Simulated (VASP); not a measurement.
## CdSe: single point with PBEsol

The system is CdSe.

```
Cd Se
1.0
     4.13863    0.00000    0.00000
    -2.06932    3.58416    0.00000
     0.00000    0.00000    7.26541
Cd Se
2 2
Direct
  0.33333 0.66667 0.00820
  0.66667 0.33333 0.50820
  0.33333 0.66667 0.36780
  0.66667 0.33333 0.86780
```

```
Program                : VASP 6.6.1
Task                   : single point
Functional             : PBEsol
Potentials or basis    : VASP PAW PBE potentials, release 64 (Cd, Se)
Cutoff                 : 500 eV
k mesh                 : 9 × 9 × 4
Occupations            : gaussian, width 0.01 eV
Spin                   : no spin polarisation
Dipole correction      : no
Further INCAR settings : ALGO = Normal; EDIFF = 1e-06; NBANDS = 26
```

```yaml
Pressure: 2.6 GPa
Largest_force: 0.009 eV/Å
Band_gap_on_the_k_mesh: 0.40 eV
```

Forces on the atoms (eV/Å):
```
Cd   0.000  0.000  0.009
Cd   0.000  0.000  0.009
Se   0.000  0.000 -0.009
Se   0.000  0.000 -0.009
```

Stress tensor (GPa, compression positive):
```
3.71 0.00 0.00
0.00 3.71 0.00
0.00 0.00 0.40
```

Levels at points of the mesh, in eV from the valence-band top:
```csv
k point,band 14,band 15,band 16,band 17,band 18,band 19,band 20,band 21,band 22,band 23
"(0.00, 0.00, 0.00)",-0.75,-0.75,-0.45,0.00,0.00,0.40,2.57,5.43,6.00,6.00
"(0.00, 0.00, 0.50)",-3.25,-0.39,-0.39,-0.39,-0.39,2.43,2.43,5.52,5.52,6.42
```

Run time: 69 s on 1 thread of Intel Xeon 8259CL, on a shared host, peak memory 0.25 GiB.

Caveat: semilocal functionals underestimate gaps, and a narrow one can read as zero; the PAW data sets were made with another functional, which shifts forces and pressure a little.
